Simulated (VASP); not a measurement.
Here is a VASP 6.6.1 calculation.

INCAR

```
SYSTEM = BaH4
  ALGO = Normal
  EDIFF = 1E-6
  ENCUT = 500
  GGA = PS
  GGA_COMPAT = .False.
  ISIF = 2
  ISMEAR = 0
  LASPH = .True.
  LCHARG = .False.
  LREAL = .False.
  LWAVE = .False.
  NBANDS = 15
  NELM = 120
  PREC = Accurate
  SIGMA = 0.03
```

Contents of KPOINTS:

```
k-points
0
Gamma
  10 10 10
  0 0 0
```

POSCAR

```
BaH4
1.0
   -1.8065179554      1.8065179554      3.1309177180
    1.8065179554     -1.8065179554      3.1309177180
    1.8065179554      1.8065179554     -3.1309177180
Ba H
1 4
Direct
    0.0000000000      0.0000000000      0.0000000000
    0.7500000000      0.2500000000      0.5000000000
    0.2500000000      0.7500000000      0.5000000000
    0.3674895237      0.3674895237      0.0000000000
    0.6325104763      0.6325104763      0.0000000000
```

Potentials or basis: VASP PAW PBE potentials, release 64 (Ba_sv, H).

Command:

```sh
$ cat potpaw_PBE.64/Ba_sv/POTCAR potpaw_PBE.64/H/POTCAR > POTCAR
$ mpirun -np 1 vasp_std > vasp.out
```

What does it give for the band gap on the k mesh?

Zero (bands 7 and 8 overlap by 1.97 eV).

Predict the largest force.

1.403 eV/Å.

Forces in eV/Å, atoms in the order of the input:
```
Ba   0.000  0.000  0.000
H    0.000  0.000  0.000
H    0.000  0.000  0.000
H    0.000  0.000  1.403
H    0.000  0.000 -1.403
```

Caveat: the PAW data sets were made with another functional, which shifts forces and pressure a little; spin-orbit coupling is left out, which moves the levels of the heavy elements.

Time and hardware: the PBEsol single point behind this (5 atoms in its input) took 87 s of wall time on one MPI rank of Intel Xeon 8481C. The host was shared, so the time is rough.
